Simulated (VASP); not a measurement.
# Te2Mo in VASP: further runs

Runs on Te2Mo. Level: PBE+D3(BJ). Tasks: single point.

All numbers are computed with VASP 6.6.1; they aren't measurements. Logs are shortened: lines on timing, memory, paths and dates and some standing lists are left out, and cuts for length are marked.

### 1 The cell of the first run

The cell holds a slab with vacuum, 3 atoms: a = 3.435 Å, b = 3.435 Å, c = 32.000 Å, α = 90.00°, β = 90.00°, γ = 120.00°.

### 2 Single point, PBE+D3(BJ)

INCAR

```
SYSTEM = Te2Mo
ALGO = Normal ; DIPOL = 0.5 0.5 0.500
EDIFF = 1E-6 ; ENCUT = 400
GGA = PE ; GGA_COMPAT = .FALSE.
IDIPOL = 3 ; ISIF = 2
ISMEAR = 0 ; IVDW = 12
LASPH = .TRUE. ; LCHARG = .FALSE.
LDIPOL = .TRUE. ; LREAL = .FALSE.
LWAVE = .FALSE. ; NBANDS = 20
NELM = 120 ; NELMDL = -8
PREC = Accurate ; SIGMA = 0.02
```

KPOINTS

```
k-points
0
G
  9 9 1
  0 0 0
```

POSCAR

```
Te2Mo
1.0
    3.4350000000      0.0000000000      0.0000000000
   -1.7175000000      2.9747972620      0.0000000000
    0.0000000000      0.0000000000     32.0000000000
Mo Te
1 2
Direct
    0.0000000000      0.0000000000      0.5000000000
    0.3333333333      0.6666666667      0.5612031250
    0.3333333333      0.6666666667      0.4387968750
```

Potentials or basis: VASP PAW PBE potentials, release 64 (Mo_sv, Te).

Command:

```bash
> cat potpaw_PBE.64/Mo_sv/POTCAR potpaw_PBE.64/Te/POTCAR > POTCAR
> mpirun -np 1 vasp_std > vasp.out
```

OUTCAR:

```text
SYSTEM = Te2Mo
   EDIFF = 1E-6
   ENCUT = 400
   GGA = PE
   ISIF = 2
   ISMEAR = 0
   IVDW = 12
   LASPH = .TRUE.
   LREAL = .FALSE.
   NELM = 120
   NELMDL = -8
   PREC = Accurate
 IVDW          = 12

 ion  position               nearest neighbor table
   1  0.000  0.000  0.500-   2 2.79   3 2.79   2 2.79   3 2.79   2 2.79   3 2.79
   2  0.333  0.667  0.561-   1 2.79   1 2.79   1 2.79
   3  0.333  0.667  0.439-   1 2.79   1 2.79   1 2.79

  LATTYP: Found a hexagonal cell.
 ALAT       =     3.4350000000
 C/A-ratio  =     9.3158660844

  Lattice vectors:

 A1 = (   3.4350000000,   0.0000000000,   0.0000000000)
 A2 = (  -1.7175000000,   2.9747972620,   0.0000000000)
 A3 = (   0.0000000000,   0.0000000000,  32.0000000000)

Analysis of symmetry for initial positions (statically):
=====================================================================
 Subroutine PRICEL returns:
 Original cell was already a primitive cell.

 Routine SETGRP: Setting up the symmetry group for a
 hexagonal supercell.

 Subroutine GETGRP returns: Found 12 space group operations
 (whereof 12 operations were pure point group operations)
 out of a pool of 24 trial point group operations.

The static configuration has the point symmetry D_3h.

Analysis of symmetry for dynamics (positions and initial velocities):
=====================================================================
 Subroutine PRICEL returns:
 Original cell was already a primitive cell.

 Routine SETGRP: Setting up the symmetry group for a
 hexagonal supercell.

 Subroutine GETGRP returns: Found 12 space group operations
 (whereof 12 operations were pure point group operations)
 out of a pool of 24 trial point group operations.

The dynamic configuration has the point symmetry D_3h.

 Subroutine INISYM returns: Found 12 space group operations
 (whereof 12 operations are pure point group operations),
 and found     1 'primitive' translations

----------------------------------------------------------------------------------------

                                     Primitive cell

  volume of cell :     326.9897

  direct lattice vectors                    reciprocal lattice vectors
     3.435000000  0.000000000  0.000000000     0.291120815  0.168078681  0.000000000
    -1.717500000  2.974797262  0.000000000     0.000000000  0.336157362  0.000000000
     0.000000000  0.000000000 32.000000000     0.000000000  0.000000000  0.031250000

  length of vectors
     3.435000000  3.435000000 32.000000000     0.336157362  0.336157362  0.031250000

  position of ions in fractional coordinates (direct lattice)
     0.000000000  0.000000000  0.500000000
     0.333333333  0.666666667  0.561203125
     0.333333333  0.666666667  0.438796875

  ion indices of the primitive-cell ions
   primitive index   ion index
                 1           1
                 2           2
                 3           3

----------------------------------------------------------------------------------------

 KPOINTS: k-points

Automatic generation of k-mesh.
 Grid dimensions read from file:
 generate k-points for:    9    9    1

 Generating k-lattice:

  Cartesian coordinates                     Fractional coordinates (reciprocal lattice)
     0.032346757  0.018675409  0.000000000     0.111111111 -0.000000000  0.000000000
     0.000000000  0.037350818  0.000000000     0.000000000  0.111111111  0.000000000
     0.000000000  0.000000000  0.031250000     0.000000000  0.000000000  1.000000000

  Length of vectors
     0.037350818  0.037350818  0.031250000

  Shift w.r.t. Gamma in fractional coordinates (k-lattice)
     0.000000000  0.000000000  0.000000000

 Subroutine IBZKPT returns following result:
 ===========================================

 Found     12 irreducible k-points:

 Following reciprocal coordinates:
            Coordinates               Weight
  0.000000  0.000000  0.000000      1.000000
  0.111111 -0.000000  0.000000      6.000000
  0.222222 -0.000000  0.000000      6.000000
  0.333333  0.000000  0.000000      6.000000
  0.444444 -0.000000  0.000000      6.000000
  0.111111  0.111111  0.000000      6.000000
  0.222222  0.111111  0.000000     12.000000
  0.333333  0.111111  0.000000     12.000000
  0.444444  0.111111  0.000000      6.000000
  0.222222  0.222222  0.000000      6.000000
  0.333333  0.222222  0.000000     12.000000
  0.333333  0.333333  0.000000      2.000000
   k-points           NKPTS =     12   k-points in BZ     NKDIM =     12   number of bands    NBANDS=     20
   number of dos      NEDOS =    301   number of ions     NIONS =      3
   total plane-waves  NPLWV = 120960
   dimension x,y,z NGX =    24 NGY =   24 NGZ =  210
   dimension x,y,z NGXF=    48 NGYF=   48 NGZF=  420
   ions per type =               1   2
   NGX,Y,Z   is equivalent  to a cutoff of  11.62, 11.62, 10.91 a.u.
   NGXF,Y,Z  is equivalent  to a cutoff of  23.23, 23.23, 21.82 a.u.
 SYSTEM =  Te2Mo
   PREC   = accura    normal or accurate (medium, high low for compatibility)
   ISTART =      0    job   : 0-new  1-cont  2-samecut
   ICHARG =      2    charge: 1-file 2-atom 10-const
   ISPIN  =      1    spin polarized calculation?
   LNONCOLLINEAR =      F non collinear calculations
   LSORBIT =      F    spin-orbit coupling
   LASPH  =      T    aspherical Exc in radial PAW
   ENCUT  =  400.0 eV  29.40 Ry    5.42 a.u.   5.60  5.60 52.18*2*pi/ulx,y,z
   NELM   =    120;   NELMIN=  2; NELMDL= -8     # of ELM steps
   EDIFF  = 0.1E-05   stopping-criterion for ELM
   LREAL  =      F    real-space projection
   EDIFFG = 0.1E-04   stopping-criterion for IOM
   NSW    =      0    number of steps for IOM
   IBRION =     -1    ionic relax: 0-MD 1-quasi-New 2-CG
   NFREE  =      0    steps in history (QN), initial steepest desc. (CG)
   ISIF   =      2    stress and relaxation
   ISYM   =      2    0-nonsym 1-usesym 2-fastsym
   POTIM  = 0.5000    time-step for ionic-motion
   TEBEG  =    0.0;   TEEND  =   0.0 temperature during run
   PSTRESS=    0.0 pullay stress
   NELECT =      26.0000    total number of electrons
   NUPDOWN=      -1.0000    fix difference up-down
   EMIN   =  10.00;   EMAX   =-10.00  energy-range for DOS
   EFERMI =   0.00;   METHOD = LEGACY
   ISMEAR =     0;   SIGMA  =   0.02  broadening in eV -4-tet -1-fermi 0-gaus
   EFERMI_NEDOS =   21; number of points for ismear=-14 and -15
   IALGO  =     38    algorithm
   IMIX   =      4    mixing-type and parameters
     AMIX     =   0.40;   BMIX     =  1.00
     AMIX_MAG =   1.60;   BMIX_MAG =  1.00
  volume/ion in A,a.u.               =     109.00       735.55
  Fermi-wavevector in a.u.,A,eV,Ry     =   0.703971  1.330312  6.742704  0.495575
  Thomas-Fermi vector in A             =   1.789086
   LORBIT       =      0    0 simple, 1 ext, 2 COOP (PROOUT), +10 PAW based schemes
   GGA     = PE    functional components
   LHFCALC =     F    Hartree Fock is set to
   AEXX    =    0.0000 exact exchange contribution
   IVDW    =    12    specifies the selected vdW correction
   LEPSILON=     F    determine dielectric tensor
   LRPA    =     F    only Hartree local field effects (RPA)
 non-spin polarized calculation
 Gauss-broadening in eV      SIGMA  =   0.02
  energy-cutoff  :      400.00
  volume of cell :      326.99
 maximum number of plane-waves:      5997
 NGX is ok and might be reduce to    24
   NGX = 11   NGY = 11   NGZ =105

 dipolmoment           0.000000      0.000000      0.000000 electrons x Angstroem

 number of electron      26.0000002 magnetization

 dipolmoment           0.000000      0.000000     -0.000000 electrons x Angstroem

 Free energy of the ion-electron system (eV)
  ---------------------------------------------------
  ext. energy  EPLUGINS =         0.00000000
  ---------------------------------------------------
  free energy    TOTEN  =       -17.80981380 eV

  energy without entropy =      -17.80981380  energy(sigma->0) =      -17.80981380

 E-fermi :  -1.4557     XC(G=0):  -2.7811

 val. band max:       -1.5980961511   @ k =   0.4444  -0.0000   0.0000
 cond. band min:      -0.7408121826   @ k =   0.2222   0.1111   0.0000
 fundamental gap:      0.8572839685
 Fermi energy:        -1.4556558996

 k-point     1 :       0.0000    0.0000    0.0000
  band No.  band energies     occupation
      1     -62.4151      2.00000
      2     -36.6160      2.00000
      3     -36.3819      2.00000
      4     -36.3819      2.00000
      5     -14.4636      2.00000
      6     -13.8109      2.00000
[... 12 lines left out ...]
     19       2.4324      0.00000
     20       2.9447      0.00000

 k-point     2 :       0.1111   -0.0000    0.0000
  band No.  band energies     occupation
      1     -62.4137      2.00000
      2     -36.6125      2.00000
      3     -36.4001      2.00000
      4     -36.3862      2.00000
      5     -14.2776      2.00000
      6     -13.6647      2.00000
[... 12 lines left out ...]
     19       2.6577      0.00000
     20       3.1570      0.00000

 k-point     3 :       0.2222   -0.0000    0.0000
  band No.  band energies     occupation
      1     -62.4099      2.00000
      2     -36.6034      2.00000
      3     -36.4457      2.00000
      4     -36.3971      2.00000
      5     -13.7453      2.00000
      6     -13.2478      2.00000
[... 12 lines left out ...]
     19       3.2928      0.00000
     20       3.7743      0.00000

 k-point     4 :       0.3333    0.0000    0.0000
  band No.  band energies     occupation
      1     -62.4057      2.00000
      2     -36.5932      2.00000
      3     -36.4971      2.00000
      4     -36.4094      2.00000
      5     -12.9704      2.00000
      6     -12.6522      2.00000
[... 153 lines left out ...]
 k-point    11 :       0.3333    0.2222    0.0000
  band No.  band energies     occupation
      1     -62.4017      2.00000
      2     -36.5835      2.00000
      3     -36.5120      2.00000
      4     -36.4546      2.00000
      5     -11.9821      2.00000
      6     -11.9096      2.00000
[... 12 lines left out ...]
     19       4.5143      0.00000
     20       4.9692      0.00000

 k-point    12 :       0.3333    0.3333    0.0000
  band No.  band energies     occupation
      1     -62.4010      2.00000
      2     -36.5817      2.00000
      3     -36.4951      2.00000
      4     -36.4828      2.00000
      5     -11.7664      2.00000
      6     -11.7461      2.00000
[... 12 lines left out ...]
     19       3.4719      0.00000
     20       5.2049      0.00000

------------------------ aborting loop because EDIFF is reached ----------------------------------------

 vacuum level on the upper side and lower side of the slab       (xc-potential included)        -0.008        -0.008

 Edisp (eV)   -1.20986

 E8    (eV) :    -0.5867

  FORCE on cell =-STRESS in cart. coord.  units (eV):
  Direction    XX          YY          ZZ          XY          YZ          ZX
  --------------------------------------------------------------------------------------
  -------------------------------------------------------------------------------------
  Total      -0.46304    -0.46304    -5.34256    -0.00000     0.00000    -0.00000
  in kB      -2.26877    -2.26877   -26.17734    -0.00000     0.00000    -0.00000
  external pressure =      -10.24 kB  Pullay stress =        0.00 kB

 VOLUME and BASIS-vectors are now :
 -----------------------------------------------------------------------------
  energy-cutoff  :      400.00
  volume of cell :      326.99
      direct lattice vectors                 reciprocal lattice vectors
     3.435000000  0.000000000  0.000000000     0.291120815  0.168078681  0.000000000
    -1.717500000  2.974797262  0.000000000     0.000000000  0.336157362  0.000000000
     0.000000000  0.000000000 32.000000000     0.000000000  0.000000000  0.031250000

 POSITION                                       TOTAL-FORCE (eV/Angst)
 -----------------------------------------------------------------------------------
      0.00000      0.00000     16.00000        -0.000000     -0.000000      0.000000
     -0.00000      1.98320     17.95850         0.000000      0.000000     -1.335641
     -0.00000      1.98320     14.04150        -0.000000     -0.000000      1.335641
 -----------------------------------------------------------------------------------
    total drift:                                0.000000     -0.000000     -0.000000

  FREE ENERGIE OF THE ION-ELECTRON SYSTEM (eV)
  ---------------------------------------------------
  free  energy   TOTEN  =       -19.0196742620 eV

  energy  without entropy=      -19.0196742620  energy(sigma->0) =      -19.01967426

 vacuum level on the upper side and lower side of the slab         2.904         2.904
```

Wall time 50 s (1 thread of Intel Xeon 6975P-C (Granite Rapids), shared host); peak memory 0.36 GiB.

What came out:

```yaml
Free_energy: -19.0197 eV
Largest_force: 1.336 eV/Å
Band_gap_on_the_k_mesh: 0.86 eV, indirect (least direct gap 1.27 eV)
Dispersion_energy_per_atom: -0.403 eV
```

Forces on the atoms (eV/Å):
```
Mo   0.000  0.000  0.000
Te   0.000  0.000 -1.336
Te   0.000  0.000  1.336
```

Levels at points of the mesh, in eV from the valence-band top:
| k point | band 10 | band 11 | band 12 | band 13 | band 14 | band 15 | band 16 | band 17 |
| --- | --- | --- | --- | --- | --- | --- | --- | --- |
| (0.00, 0.00, 0.00) | -1.23 | -1.11 | -0.53 | -0.53 | 3.21 | 3.21 | 3.35 | 3.35 |

Caveat: spin-orbit coupling is left out, which moves the levels of the heavy elements.

### 3 Single point, PBE+D3(BJ)

INCAR

```
SYSTEM = Te2Mo
PREC = Accurate ; ENCUT = 400
EDIFF = 1E-6 ; ISMEAR = 0
SIGMA = 0.02 ; LREAL = .FALSE.
LASPH = .TRUE. ; NELM = 120
ALGO = Normal ; ISIF = 2
LWAVE = .FALSE. ; LCHARG = .FALSE.
LDIPOL = .TRUE. ; IDIPOL = 3
DIPOL = 0.5 0.5 0.500 ; GGA = PE
IVDW = 12 ; NBANDS = 20
GGA_COMPAT = .FALSE. ; NELMDL = -8
```

KPOINTS

```
Automatic mesh
0
G
  9 9 1
  0 0 0
```

POSCAR

```
Te2Mo
1.0
    3.4350000000      0.0000000000      0.0000000000
   -1.7175000000      2.9747972620      0.0000000000
    0.0000000000      0.0000000000     32.0000000000
Mo Te
1 2
Direct
    0.0000000000      0.0000000000      0.5000000000
    0.3333333333      0.6666666667      0.5538125000
    0.3333333333      0.6666666667      0.4461875000
```

Potentials or basis: VASP PAW PBE potentials, release 64 (Mo_sv, Te).

Command:

```bash
> cat potpaw_PBE.64/Mo_sv/POTCAR potpaw_PBE.64/Te/POTCAR > POTCAR
> mpirun -np 1 vasp_std > vasp.out
```

Wall time 48 s (1 thread of Intel Xeon 6975P-C (Granite Rapids), shared host); peak memory 0.36 GiB.

It converged, with:

| Property | Result |
| --- | --- |
| Free energy | -18.9471 eV |
| Largest force | 2.005 eV/Å |
| Band gap on the k mesh | 1.22 eV, direct |
| Dispersion energy per atom | -0.426 eV |

Forces in eV/Å, atoms in the order of the input:
```
Mo   0.000  0.000  0.000
Te   0.000  0.000  2.005
Te   0.000  0.000 -2.005
```

Levels at points of the mesh, in eV from the valence-band top:
| k point | band 10 | band 11 | band 12 | band 13 | band 14 | band 15 | band 16 | band 17 |
| --- | --- | --- | --- | --- | --- | --- | --- | --- |
| (0.00, 0.00, 0.00) | -1.66 | -0.95 | -0.95 | -0.44 | 3.63 | 3.63 | 4.07 | 4.07 |

Caveat: spin-orbit coupling is left out, which moves the levels of the heavy elements.

### 4 Single point, PBE+D3(BJ)

INCAR

```
SYSTEM = Te2Mo
PREC = Accurate
ENCUT = 400
EDIFF = 1E-6
ISMEAR = 0
SIGMA = 0.02
LREAL = .False.
LASPH = .True.
NELM = 120
ALGO = Normal
ISIF = 2
LWAVE = .False.
LCHARG = .False.
LDIPOL = .True.
IDIPOL = 3
DIPOL = 0.5 0.5 0.500
GGA = PE
IVDW = 12
NBANDS = 20
GGA_COMPAT = .False.
NELMDL = -8
```

KPOINTS

```
Automatic mesh
0
Gamma
  9 9 1
  0 0 0
```

POSCAR

```
Te2Mo
1.0
    3.4350000000      0.0000000000      0.0000000000
   -1.7175000000      2.9747972620      0.0000000000
    0.0000000000      0.0000000000     32.0000000000
Mo Te
1 2
Direct
    0.0000000000      0.0000000000      0.5000000000
    0.3333333333      0.6666666667      0.5567656250
    0.3333333333      0.6666666667      0.4432343750
```

Potentials or basis: VASP PAW PBE potentials, release 64 (Mo_sv, Te).

Command:

```bash
> cat potpaw_PBE.64/Mo_sv/POTCAR potpaw_PBE.64/Te/POTCAR > POTCAR
> mpirun -np 1 vasp_std > vasp.out
```

OUTCAR:

```text
SYSTEM = Te2Mo
   PREC = Accurate
   ENCUT = 400
   EDIFF = 1E-6
   ISMEAR = 0
   LREAL = .False.
   LASPH = .True.
   NELM = 120
   ISIF = 2
   GGA = PE
   IVDW = 12
   NELMDL = -8
 IVDW          = 12

 ion  position               nearest neighbor table
   1  0.000  0.000  0.500-   2 2.69   3 2.69   2 2.69   3 2.69   2 2.69   3 2.69
   2  0.333  0.667  0.557-   1 2.69   1 2.69   1 2.69   3 3.63
   3  0.333  0.667  0.443-   1 2.69   1 2.69   1 2.69   2 3.63

  LATTYP: Found a hexagonal cell.
 ALAT       =     3.4350000000
 C/A-ratio  =     9.3158660844
[... 467 lines left out ...]
  Direction    XX          YY          ZZ          XY          YZ          ZX
  --------------------------------------------------------------------------------------
  -------------------------------------------------------------------------------------
  Total       1.91634     1.91634     1.36547     0.00000    -0.00000    -0.00000
  in kB       9.38966     9.38966     6.69050     0.00000    -0.00000    -0.00000
  external pressure =        8.49 kB  Pullay stress =        0.00 kB

 VOLUME and BASIS-vectors are now :
 -----------------------------------------------------------------------------
  energy-cutoff  :      400.00
  volume of cell :      326.99
      direct lattice vectors                 reciprocal lattice vectors
     3.435000000  0.000000000  0.000000000     0.291120815  0.168078681  0.000000000
    -1.717500000  2.974797262  0.000000000     0.000000000  0.336157362  0.000000000
     0.000000000  0.000000000 32.000000000     0.000000000  0.000000000  0.031250000

 POSITION                                       TOTAL-FORCE (eV/Angst)
 -----------------------------------------------------------------------------------
      0.00000      0.00000     16.00000        -0.000000      0.000000      0.000000
     -0.00000      1.98320     17.81650         0.000000     -0.000000      0.407328
     -0.00000      1.98320     14.18350         0.000000      0.000000     -0.407328
 -----------------------------------------------------------------------------------
    total drift:                                0.000000     -0.000000     -0.000000

  FREE ENERGIE OF THE ION-ELECTRON SYSTEM (eV)
  ---------------------------------------------------
  free  energy   TOTEN  =       -19.1686874988 eV

  energy  without entropy=      -19.1686874988  energy(sigma->0) =      -19.16868750

 vacuum level on the upper side and lower side of the slab         2.927         2.927
```

Wall time 49 s (1 thread of Intel Xeon 6975P-C (Granite Rapids), shared host); peak memory 0.36 GiB.

Results:

- Free energy: -19.1687 eV
- Largest force: 0.407 eV/Å
- Band gap on the k mesh: 1.31 eV, indirect (least direct gap 1.34 eV)
- Dispersion energy per atom: -0.417 eV

Forces in eV/Å, atoms in the order of the input:
```
Mo   0.000  0.000  0.000
Te   0.000  0.000  0.407
Te   0.000  0.000 -0.407
```

Caveat: spin-orbit coupling is left out, which moves the levels of the heavy elements.

[end of part 1 of 2]
